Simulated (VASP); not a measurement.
A run of VASP 6.6.1 is set up as follows.

POSCAR

```
Cu
1.0
    0.0000000000      1.8074800000      1.8074800000
    1.8074800000      0.0000000000      1.8074800000
    1.8074800000      1.8074800000      0.0000000000
Cu
1
Direct
    0.0000000000      0.0000000000      0.0000000000
```

Contents of INCAR.step1:

```
  ALGO = Normal
  EDIFF = 1E-5
  EDIFFG = -0.005
  ENCUT = 660
  GGA = PE
  GGA_COMPAT = False
  IBRION = 2
  ISIF = 3
  ISMEAR = -1
  LASPH = True
  LCHARG = False
  LREAL = False
  LWAVE = True
  NELM = 120
  NELMIN = 4
  NSW = 100
  PREC = Accurate
  SIGMA = 0.1
```

INCAR.step2

```
  ALGO = Normal
  EDIFF = 1E-7
  EDIFFG = -0.01
  ENCUT = 660
  GGA_COMPAT = False
  IBRION = 2
  ISIF = 3
  ISMEAR = -1
  ISTART = 1
  LASPH = True
  LCHARG = False
  LMIXTAU = True
  LREAL = False
  LWAVE = False
  METAGGA = R2SCAN
  NELM = 120
  NELMIN = 4
  NSW = 80
  PREC = Accurate
  SIGMA = 0.1
```

File KPOINTS:

```
k-points
0
Gamma
  15 15 15
```

Potentials or basis: VASP PAW PBE potentials, release 64 (Cu).

Run with:

```bash
$ cat potpaw_PBE.64/Cu/POTCAR > POTCAR
$ cp INCAR.step1 INCAR
$ mpirun -np 1 vasp_std > vasp.out
$ cp INCAR.step2 INCAR
$ mpirun -np 1 vasp_std > vasp.out
```

(1) Estimate the space group after relaxing (to 0.1 Å).

(2) Estimate the relaxed volume.

(3) Estimate the band gap on the k mesh.

(4) Predict the relaxed cell.

Results:

(1) Fm-3m (No. 225).

(2) 11.48 Å³/atom.

(3) zero (an odd number of electrons rules out a gap without spin polarisation).

(4) a = 2.532 Å, b = 2.532 Å, c = 2.532 Å, α = 60.00°, β = 60.00°, γ = 60.00°.

Caveat: the PAW data sets were made with another functional, which shifts forces and pressure a little.

Time and hardware: the r2SCAN cell relaxation behind this needed 3 min on one MPI rank of Intel Xeon 8481C. The host was shared with other jobs.
